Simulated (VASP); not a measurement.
## BeZnSe: single point with PBE

Crystal: BeZnSe.

```
Be Zn Se
1.0
     4.56050    0.00000    0.00000
    -2.28025    3.94951    0.00000
     0.00000    0.00000    5.73674
Be Zn Se
2 2 2
Direct
  0.33333 0.66667 0.55715
  0.66667 0.33333 0.55715
  0.00000 0.00000 0.01600
  0.00000 0.00000 0.58216
  0.33333 0.66667 0.15297
  0.66667 0.33333 0.15297
```

The cell was generated, and may not be a known phase.

```yaml
Program: VASP 6.6.1
Task: single point
Functional: PBE
Potentials_or_basis: VASP PAW PBE potentials, release 64 (Be, Zn, Se)
Cutoff: 600 eV
k_mesh: 4 × 4 × 3
Occupations: gaussian, width 0.2 eV
Spin: no spin polarisation
```

```json
{"Pressure": "0.1 GPa", "Largest force": "0.033 eV/Å", "Band gap on the k mesh": "zero (bands 20 and 21 overlap by 0.63 eV)"}
```

Forces in eV/Å, atoms in the order of the input:
```
Be   0.000  0.000  0.014
Be   0.000  0.000  0.014
Zn   0.000  0.000  0.028
Zn   0.000  0.000 -0.033
Se   0.000  0.000 -0.011
Se   0.000  0.000 -0.011
```

Stress tensor (GPa, compression positive):
```
0.07 0.00 0.00
0.00 0.07 0.00
0.00 0.00 0.22
```

Levels at points of the mesh, in eV from the Fermi level:
```tsv
k point	band 17	band 18	band 19	band 20	band 21	band 22	band 23	band 24
(0.00, 0.00, 0.00)	-2.03	-2.03	-1.39	0.05	1.93	1.93	2.49	2.67
(0.50, 0.00, 0.00)	-2.85	-2.73	-0.31	0.35	0.44	1.83	1.89	3.25
```

Run time: 54 s on 1 thread of Intel Xeon 8481C (shared host), peak memory 0.24 GiB.

Caveat: the k points lie up to 0.40 Å⁻¹ apart, too coarse for converged energies and pressures of a metal; semilocal functionals underestimate gaps, and a narrow one can read as zero.
